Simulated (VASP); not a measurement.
# Cd27S26 (a cell with a defect) in VASP: electric field gradients with PBE

Aim: the electric field gradients of Cd27S26 (a cell with a defect) with PBE.

Program: VASP 6.6.1. These are calculated values, not measurements. Logs are shortened: lines on timing, memory, paths and dates and some standing lists are left out, and cuts for length are marked.

## Step 1: The cell of the first run

The cell holds a defect, 53 atoms: a = 12.374 Å, b = 12.374 Å, c = 12.374 Å, α = 60.00°, β = 60.00°, γ = 60.00°.

## Step 2: Electric field gradients, PBE (atoms taken out)

INCAR reads:

```
PREC = Accurate ; ENCUT = 520
EDIFF = 1E-8 ; ISMEAR = -1
SIGMA = 0.01 ; LREAL = Auto
LASPH = T ; NELM = 100
ALGO = Normal ; ISIF = 2
LWAVE = F ; LCHARG = F
GGA = PE ; LEFG = T
NELECT = 478.0 ; NBANDS = 272
LUSENCCL = F
```

KPOINTS reads:

```
Automatic mesh
0
Gamma
  2 2 2
```

POSCAR reads:

```
Cd27S26
1.0
    0.0000000000      8.7495000000      8.7495000000
    8.7495000000      0.0000000000      8.7495000000
    8.7495000000      8.7495000000      0.0000000000
Cd S
27 26
Direct
    0.0000000000      0.0000000000      0.0000000000
    0.0000000000      0.0000000000      0.3333333333
    0.0000000000      0.0000000000      0.6666666667
    0.0000000000      0.3333333333      0.0000000000
    0.0000000000      0.3333333333      0.3333333333
    0.0000000000      0.3333333333      0.6666666667
    0.0000000000      0.6666666667      0.0000000000
    0.0000000000      0.6666666667      0.3333333333
    0.0000000000      0.6666666667      0.6666666667
    0.3333333333      0.0000000000      0.0000000000
    0.3333333333      0.0000000000      0.3333333333
    0.3333333333      0.0000000000      0.6666666667
    0.3333333333      0.3333333333      0.0000000000
    0.3333333333      0.3333333333      0.3333333333
    0.3333333333      0.3333333333      0.6666666667
    0.3333333333      0.6666666667      0.0000000000
    0.3333333333      0.6666666667      0.3333333333
    0.3333333333      0.6666666667      0.6666666667
    0.6666666667      0.0000000000      0.0000000000
    0.6666666667      0.0000000000      0.3333333333
    0.6666666667      0.0000000000      0.6666666667
    0.6666666667      0.3333333333      0.0000000000
    0.6666666667      0.3333333333      0.3333333333
    0.6666666667      0.3333333333      0.6666666667
    0.6666666667      0.6666666667      0.0000000000
    0.6666666667      0.6666666667      0.3333333333
    0.6666666667      0.6666666667      0.6666666667
    0.0833333333      0.0833333333      0.4166666667
    0.0833333333      0.0833333333      0.7500000000
    0.0833333333      0.4166666667      0.0833333333
    0.0833333333      0.4166666667      0.4166666667
    0.0833333333      0.4166666667      0.7500000000
    0.0833333333      0.7500000000      0.0833333333
    0.0833333333      0.7500000000      0.4166666667
    0.0833333333      0.7500000000      0.7500000000
    0.4166666667      0.0833333333      0.0833333333
    0.4166666667      0.0833333333      0.4166666667
    0.4166666667      0.0833333333      0.7500000000
    0.4166666667      0.4166666667      0.0833333333
    0.4166666667      0.4166666667      0.4166666667
    0.4166666667      0.4166666667      0.7500000000
    0.4166666667      0.7500000000      0.0833333333
    0.4166666667      0.7500000000      0.4166666667
    0.4166666667      0.7500000000      0.7500000000
    0.7500000000      0.0833333333      0.0833333333
    0.7500000000      0.0833333333      0.4166666667
    0.7500000000      0.0833333333      0.7500000000
    0.7500000000      0.4166666667      0.0833333333
    0.7500000000      0.4166666667      0.4166666667
    0.7500000000      0.4166666667      0.7500000000
    0.7500000000      0.7500000000      0.0833333333
    0.7500000000      0.7500000000      0.4166666667
    0.7500000000      0.7500000000      0.7500000000
```

Potentials or basis: VASP PAW PBE potentials, release 64 (Cd, S).

On the command line:

```sh
cat potpaw_PBE.64/Cd/POTCAR potpaw_PBE.64/S/POTCAR > POTCAR
mpirun -np 1 vasp_std > vasp.out
```

OUTCAR:

```text
PREC = Accurate
   ENCUT = 520
   EDIFF = 1E-8
   ISMEAR = -1
   LREAL = Auto
   LASPH = T
   NELM = 100
   ISIF = 2
   GGA = PE
   NELECT = 478.0

 ion  position               nearest neighbor table
   1  0.000  0.000  0.000-  29 2.53  33 2.53  45 2.53
   2  0.000  0.000  0.333-  28 2.53  34 2.53  46 2.53
   3  0.000  0.000  0.667-  29 2.53  28 2.53  35 2.53  47 2.53
   4  0.000  0.333  0.000-  30 2.53  32 2.53  48 2.53
   5  0.000  0.333  0.333-  28 2.53  30 2.53  49 2.53  31 2.53
   6  0.000  0.333  0.667-  29 2.53  31 2.53  32 2.53  50 2.53
   7  0.000  0.667  0.000-  33 2.53  30 2.53  35 2.53  51 2.53
   8  0.000  0.667  0.333-  31 2.53  33 2.53  34 2.53  52 2.53
   9  0.000  0.667  0.667-  35 2.53  34 2.53  32 2.53  53 2.53
  10  0.333  0.000  0.000-  36 2.53  38 2.53  42 2.53
  11  0.333  0.000  0.333-  28 2.53  36 2.53  43 2.53  37 2.53
  12  0.333  0.000  0.667-  29 2.53  37 2.53  38 2.53  44 2.53
  13  0.333  0.333  0.000-  30 2.53  36 2.53  41 2.53  39 2.53
  14  0.333  0.333  0.333-  31 2.53  37 2.53  39 2.53  40 2.53
  15  0.333  0.333  0.667-  32 2.53  38 2.53  40 2.53  41 2.53
  16  0.333  0.667  0.000-  33 2.53  39 2.53  42 2.53  44 2.53
[... 35 lines left out ...]
  52  0.750  0.750  0.417-   8 2.53  20 2.53  26 2.53  27 2.53
  53  0.750  0.750  0.750-  27 2.53  21 2.53  25 2.53   9 2.53

  LATTYP: Found a face centered cubic cell.
 ALAT       =    17.4990000000

  Lattice vectors:

 A1 = (   0.0000000000,   8.7495000000,   8.7495000000)
 A2 = (   8.7495000000,   0.0000000000,   8.7495000000)
 A3 = (   8.7495000000,   8.7495000000,   0.0000000000)

Analysis of symmetry for initial positions (statically):
=====================================================================
 Subroutine PRICEL returns:
 Original cell was already a primitive cell.

 Routine SETGRP: Setting up the symmetry group for a
 face centered cubic supercell.

 Subroutine GETGRP returns: Found 24 space group operations
 (whereof  6 operations were pure point group operations)
 out of a pool of 48 trial point group operations.

The static configuration has the point symmetry C_3v.
 The point group associated with its full space group is T_d .

Analysis of symmetry for dynamics (positions and initial velocities):
=====================================================================
 Subroutine PRICEL returns:
 Original cell was already a primitive cell.

 Routine SETGRP: Setting up the symmetry group for a
 face centered cubic supercell.

 Subroutine GETGRP returns: Found 24 space group operations
 (whereof  6 operations were pure point group operations)
 out of a pool of 48 trial point group operations.

The dynamic configuration has the point symmetry C_3v.
 The point group associated with its full space group is T_d .

 Subroutine INISYM returns: Found 24 space group operations
 (whereof  6 operations are pure point group operations),
 and found     1 'primitive' translations

----------------------------------------------------------------------------------------

                                     Primitive cell

  volume of cell :    1339.6141

  direct lattice vectors                    reciprocal lattice vectors
     0.000000000  8.749500000  8.749500000    -0.057146123  0.057146123  0.057146123
     8.749500000  0.000000000  8.749500000     0.057146123 -0.057146123  0.057146123
     8.749500000  8.749500000  0.000000000     0.057146123  0.057146123 -0.057146123

  length of vectors
    12.373661564 12.373661564 12.373661564     0.098979988  0.098979988  0.098979988

  position of ions in fractional coordinates (direct lattice)
     0.000000000  0.000000000  0.000000000
     0.000000000  0.000000000  0.333333333
     0.000000000  0.000000000  0.666666667
     0.000000000  0.333333333  0.000000000
     0.000000000  0.333333333  0.333333333
     0.000000000  0.333333333  0.666666667
[... 45 lines left out ...]
     0.750000000  0.750000000  0.416666667
     0.750000000  0.750000000  0.750000000

[... 113 lines left out ...]
   POTIM  = 0.5000    time-step for ionic-motion
   TEBEG  =    0.0;   TEEND  =   0.0 temperature during run
   PSTRESS=    0.0 pullay stress
   NELECT =     478.0000    total number of electrons
   NUPDOWN=      -1.0000    fix difference up-down
   EMIN   =  10.00;   EMAX   =-10.00  energy-range for DOS
   EFERMI =   0.00;   METHOD = LEGACY
   ISMEAR =    -1;   SIGMA  =   0.01  broadening in eV -4-tet -1-fermi 0-gaus
   EFERMI_NEDOS =   21; number of points for ismear=-14 and -15
   IALGO  =     38    algorithm
   IMIX   =      4    mixing-type and parameters
     AMIX     =   0.40;   BMIX     =  1.00
     AMIX_MAG =   1.60;   BMIX_MAG =  1.00
  volume/ion in A,a.u.               =      25.28       170.57
  Fermi-wavevector in a.u.,A,eV,Ry     =   1.161157  2.194268 18.344535  1.348285
  Thomas-Fermi vector in A             =   2.297732
   LORBIT       =      0    0 simple, 1 ext, 2 COOP (PROOUT), +10 PAW based schemes
   GGA     = PE    functional components
   LHFCALC =     F    Hartree Fock is set to
   AEXX    =    0.0000 exact exchange contribution
   IVDW    =     0    specifies the selected vdW correction
   LEPSILON=     F    determine dielectric tensor
   LRPA    =     F    only Hartree local field effects (RPA)
 non-spin polarized calculation
  energy-cutoff  :      520.00
  volume of cell :     1339.61
 maximum number of plane-waves:     36136
 NGX is ok and might be reduce to    96

 number of electron     478.0000120 magnetization

 Free energy of the ion-electron system (eV)
  ---------------------------------------------------
  ext. energy  EPLUGINS =         0.00000000
  ---------------------------------------------------
  free energy    TOTEN  =      -161.84427038 eV

  energy without entropy =     -161.83949605  energy(sigma->0) =     -161.84188322

 E-fermi :   1.2101     XC(G=0):  -9.0386

 val. band max:        1.2031505864   @ k =   0.0000   0.0000   0.0000
 cond. band min:       1.6188536263   @ k =   0.5000   0.0000   0.0000
 fundamental gap:      0.4157030399
 Fermi energy:         1.2100821759

 k-point     1 :       0.0000    0.0000    0.0000
  band No.  band energies     occupation
      1     -11.1945      2.00000
      2     -10.9717      2.00000
      3     -10.9717      2.00000
      4     -10.9717      2.00000
      5     -10.9596      2.00000
      6     -10.9596      2.00000
[... 751 lines left out ...]
    250       4.9462      0.00000
    251       5.1344      0.00000
 [bands above 251 left out]

------------------------ aborting loop because EDIFF is reached ----------------------------------------

  FORCE on cell =-STRESS in cart. coord.  units (eV):
  Direction    XX          YY          ZZ          XY          YZ          ZX
  --------------------------------------------------------------------------------------
  -------------------------------------------------------------------------------------
  Total        9.6869676      9.6869676      9.6869676     -0.0000000     -0.0000000      0.0000000
  in kB       11.5856053     11.5856053     11.5856053     -0.0000000     -0.0000000      0.0000000
  external PRESSURE =      11.5856053 kB  Pullay stress =       0.0000000 kB

 VOLUME and BASIS-vectors are now :
 -----------------------------------------------------------------------------
  energy-cutoff  :      520.00
  volume of cell :     1339.61
      direct lattice vectors                 reciprocal lattice vectors
     0.000000000  8.749500000  8.749500000    -0.057146123  0.057146123  0.057146123
     8.749500000  0.000000000  8.749500000     0.057146123 -0.057146123  0.057146123
     8.749500000  8.749500000  0.000000000     0.057146123  0.057146123 -0.057146123

 POSITION                                       TOTAL-FORCE (eV/Angst)
 -----------------------------------------------------------------------------------
      0.00000      0.00000      0.00000        -0.464150     -0.464150     -0.464150
      2.91650      2.91650      0.00000         0.464150      0.464150     -0.464150
      5.83300      5.83300      0.00000        -0.000000     -0.000000     -0.276984
      2.91650      0.00000      2.91650         0.464150     -0.464150      0.464150
      5.83300      2.91650      2.91650         0.217062     -0.017336     -0.017336
      8.74950      5.83300      2.91650         0.017336     -0.217062     -0.017336
[... 45 lines left out ...]
     10.20775     10.20775     13.12425        -0.000000     -0.000000      0.077513
     13.12425     13.12425     13.12425         0.010153      0.010153      0.010153
 -----------------------------------------------------------------------------------
    total drift:                               -0.000012     -0.000012     -0.000011

  FREE ENERGIE OF THE ION-ELECTRON SYSTEM (eV)
  ---------------------------------------------------
  free  energy   TOTEN  =      -161.8442703821 eV

  energy  without entropy=     -161.8394960533  energy(sigma->0) =     -161.84188322

 Electric field gradients (V/A^2)
---------------------------------------------------------------------
 ion       V_xx      V_yy      V_zz      V_xy      V_xz      V_yz
---------------------------------------------------------------------
   1      -0.000     0.000     0.000    98.885    98.885    98.885
   2      -0.000    -0.000     0.000    98.885   -98.881   -98.881
   3      -2.424    -2.424     4.847    13.040     0.002     0.002
   4      -0.000     0.000    -0.000   -98.881    98.885   -98.881
   5       0.020    -0.010    -0.010     1.216     1.216    -7.065
   6      -0.010     0.020    -0.010     1.216     7.069    -1.213
[... 45 lines left out ...]
  52      -0.402    -0.402     0.803    -2.102    -0.000    -0.000
  53       0.000     0.000     0.000    -3.402    -3.402    -3.402
---------------------------------------------------------------------

 Electric field gradients after diagonalization (V/A^2)
 (convention: |V_zz| > |V_xx| > |V_yy|)
----------------------------------------------------------------------
 ion       V_xx      V_yy      V_zz     asymmetry (V_yy - V_xx)/ V_zz
----------------------------------------------------------------------
   1     -98.885   -98.885   197.769       0.000
   2     -98.885   -98.880   197.764       0.000
   3      10.617     4.847   -15.464       0.373
   4     -98.885   -98.880   197.764       0.000
   5       7.055     0.415    -7.470       0.889
   6       7.059     0.414    -7.473       0.889
[... 45 lines left out ...]
  52       1.700     0.803    -2.504       0.358
  53       3.402     3.402    -6.805       0.000
----------------------------------------------------------------------

           NMR quadrupolar parameters

 Cq : quadrupolar parameter    Cq=e*Q*V_zz/h
 eta: asymmetry parameters     (V_yy - V_xx)/ V_zz
 Q  : nuclear electric quadrupole moment in mb (millibarn)
----------------------------------------------------------------------
 ion       Cq(MHz)       eta       Q (mb)
----------------------------------------------------------------------
   1       0.478       0.000       1.000
   2       0.478       0.000       1.000
   3      -0.037       0.373       1.000
   4       0.478       0.000       1.000
   5      -0.018       0.889       1.000
   6      -0.018       0.889       1.000
[... 45 lines left out ...]
  52      -0.006       0.358       1.000
  53      -0.016       0.000       1.000
----------------------------------------------------------------------
```

It took 3 min on 1 × NVIDIA H100 80GB with 1 thread of Intel Xeon 8481C, shared host; peak memory 2.3 GiB.

What came out:

* Free energy: -161.8443 eV
* Largest force: 0.804 eV/Å
* Largest electric field gradient by atom: Cd +197.8, -15.5, -7.5, +0.0, +1.7 (each value once); S +43.1, -5.2, -6.8, -2.5 (each value once) V/Å²

Forces in eV/Å, atoms in the order of the input:
```
Cd  -0.464 -0.464 -0.464
Cd   0.464  0.464 -0.464
Cd   0.000  0.000 -0.277
Cd   0.464 -0.464  0.464
Cd   0.217 -0.017 -0.017
Cd   0.017 -0.217 -0.017
Cd   0.000 -0.277  0.000
Cd   0.017 -0.017 -0.217
Cd   0.277  0.000  0.000
Cd  -0.464  0.464  0.464
Cd  -0.017  0.217 -0.017
Cd  -0.217  0.017 -0.017
Cd  -0.017 -0.017  0.217
Cd   0.000  0.000  0.000
Cd   0.017  0.017  0.217
Cd  -0.217 -0.017  0.017
Cd   0.017  0.217  0.017
Cd  -0.029  0.029  0.029
Cd  -0.277  0.000  0.000
Cd  -0.017  0.017 -0.217
Cd   0.000  0.277  0.000
Cd  -0.017 -0.217  0.017
Cd   0.217  0.017  0.017
Cd   0.029 -0.029  0.029
Cd   0.000  0.000  0.277
Cd   0.029  0.029 -0.029
Cd  -0.029 -0.029 -0.029
S   -0.305 -0.305  0.077
S    0.305  0.305  0.077
S   -0.305  0.077 -0.305
S   -0.006  0.006  0.006
S   -0.077  0.305 -0.305
S    0.305  0.077  0.305
S   -0.077 -0.305  0.305
S    0.010 -0.010 -0.010
S    0.077 -0.305 -0.305
S    0.006 -0.006  0.006
S    0.305 -0.077 -0.305
S    0.006  0.006 -0.006
S   -0.006 -0.006 -0.006
S    0.000  0.000 -0.078
S    0.305 -0.305 -0.077
S    0.000 -0.078  0.000
S    0.078  0.000  0.000
S    0.077  0.305  0.305
S   -0.305 -0.077  0.305
S   -0.010  0.010 -0.010
S   -0.305  0.305 -0.077
S   -0.078  0.000  0.000
S    0.000  0.078  0.000
S   -0.010 -0.010  0.010
S    0.000  0.000  0.078
S    0.010  0.010  0.010
```

Levels at points of the mesh, in eV from the Fermi level:
| k point | band 237 | band 238 | band 239 | band 240 | band 241 | band 242 |
| --- | --- | --- | --- | --- | --- | --- |
| (0.00, 0.00, 0.00) | -0.17 | -0.01 | -0.01 | -0.01 | 1.61 | 2.43 |
| (0.50, 0.00, 0.00) | -0.31 | -0.13 | -0.13 | 0.41 | 1.73 | 2.44 |
| (0.50, 0.50, 0.00) | -0.33 | -0.29 | -0.29 | 0.56 | 1.81 | 2.30 |

Electric field gradients, principal values (V/Å²):
```
 atom    least   middle  greatest (by size)
 1 Cd  -98.885  -98.885             197.769
 2 Cd  -98.880  -98.885             197.764
 3 Cd    4.847   10.617             -15.464
 4 Cd  -98.880  -98.885             197.764
 5 Cd    0.415    7.055              -7.470
 6 Cd    0.414    7.059              -7.473
 7 Cd    4.847   10.617             -15.464
 8 Cd    0.414    7.059              -7.473
 9 Cd    4.847   10.613             -15.460
10 Cd  -98.880  -98.885             197.764
11 Cd    0.415    7.055              -7.470
12 Cd    0.414    7.059              -7.473
13 Cd    0.415    7.055              -7.470
14 Cd   -0.002   -0.002               0.004
15 Cd    0.413    7.055              -7.468
16 Cd    0.414    7.059              -7.473
17 Cd    0.413    7.055              -7.468
18 Cd   -0.823   -0.828               1.651
19 Cd    4.847   10.617             -15.464
20 Cd    0.414    7.059              -7.473
21 Cd    4.847   10.613             -15.460
22 Cd    0.414    7.059              -7.473
23 Cd    0.413    7.055              -7.468
24 Cd   -0.823   -0.828               1.651
25 Cd    4.847   10.613             -15.460
26 Cd   -0.823   -0.828               1.651
27 Cd   -0.828   -0.828               1.656
 28 S  -19.784  -23.338              43.122
 29 S  -19.784  -23.338              43.122
 30 S  -19.784  -23.338              43.122
 31 S    2.602    2.602              -5.204
 32 S  -19.784  -23.338              43.122
 33 S  -19.784  -23.338              43.122
 34 S  -19.784  -23.338              43.122
 35 S    3.402    3.402              -6.804
 36 S  -19.784  -23.338              43.122
 37 S    2.602    2.602              -5.204
 38 S  -19.784  -23.338              43.122
 39 S    2.602    2.602              -5.204
 40 S    2.602    2.602              -5.204
 41 S    0.803    1.700              -2.503
 42 S  -19.784  -23.338              43.122
 43 S    0.803    1.700              -2.503
 44 S    0.803    1.700              -2.504
 45 S  -19.784  -23.338              43.122
 46 S  -19.784  -23.338              43.122
 47 S    3.402    3.402              -6.804
 48 S  -19.784  -23.338              43.122
 49 S    0.803    1.700              -2.503
 50 S    0.803    1.700              -2.504
 51 S    3.402    3.402              -6.804
 52 S    0.803    1.700              -2.504
 53 S    3.402    3.402              -6.805
```

Caveat: the cell carries a net charge on a neutralising background, which shifts energy and pressure; the cell differs from its parent crystal (atoms taken out); the cell is charged against a uniform background, so pressure and absolute levels hang on convention; without QUAD_EFG the Cq values of the log hold for a quadrupole moment of 1 mb, not for the nuclei.
